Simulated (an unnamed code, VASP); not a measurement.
## Al2Cu: VASP beside the unnamed code

```xyz
3
Lattice="4.1052 0.0000 0.0000 0.0000 4.1052 0.0000 0.0000 0.0000 2.8913" Properties=species:S:1:pos:R:3 pbc="T T T"
Al    2.0526    0.0000    1.4457
Al    0.0000    2.0526    1.4457
Cu    0.0000    0.0000    0.0000
```

Alike in both runs: task relaxation of cell and atoms; functional LDA; k mesh 10 × 10 × 14; occupations gaussian, width 0.1 eV; no spin polarisation.

|  | VASP | unnamed code |
| --- | --- | --- |
| version | VASP 6.6.1 | unnamed code |
| potentials or method | VASP PAW LDA potentials, release 64 (Al, Cu) | scalar-relativistic, plane waves, PAW |
| plane-wave cutoff (eV) | 600 | 420 |
| valence electrons in the cell | 17 | 25 |

VASP gave:

```
gap on the k mesh at the Fermi level, each at its own relaxed structure (eV)  : none
relaxed volume (Å³/atom)                                                      : 15.41
relaxed length of the cell vector where the two differ most in proportion (Å) : 2.824
```

Question: Which values does the unnamed code return?

Answer: gap on the k mesh at the Fermi level, each at its own relaxed structure (eV): none; relaxed volume (Å³/atom): 15.37; relaxed length of the cell vector where the two differ most in proportion (Å): 2.822.

The unnamed code warns that its potentials were made for another functional, while VASP's fit it. LDA's correlation is that of Perdew and Zunger in VASP and of Perdew and Wang (1992) in the unnamed code. A gap of «none» marks a metal or a gap that the smearing closes. VASP's potentials hold 17 valence electrons a cell and the unnamed code's 25, so a difference there can come from the potentials and not from the codes.

How long it took:

|  | VASP | unnamed code |
| --- | --- | --- |
| wall time | not given | 9.6 s |
| run on | 1 core | 4 threads |
| processor | Intel Xeon 6975P-C (Granite Rapids) | Arm Neoverse V2 |
| launch command | `mpirun -np 1 vasp_std > vasp.out` | `dft run input.yaml --threads 4 --pin off --max-ram 10240MiB --backend cpu --events-out ev --progress --plain --runs-dir out` |

Each time is that of a single run on a shared host, so it is rough. The unnamed code's time covers its whole relaxation, of 5 steps. The unnamed code was a development build. These times show the scale of the cost.
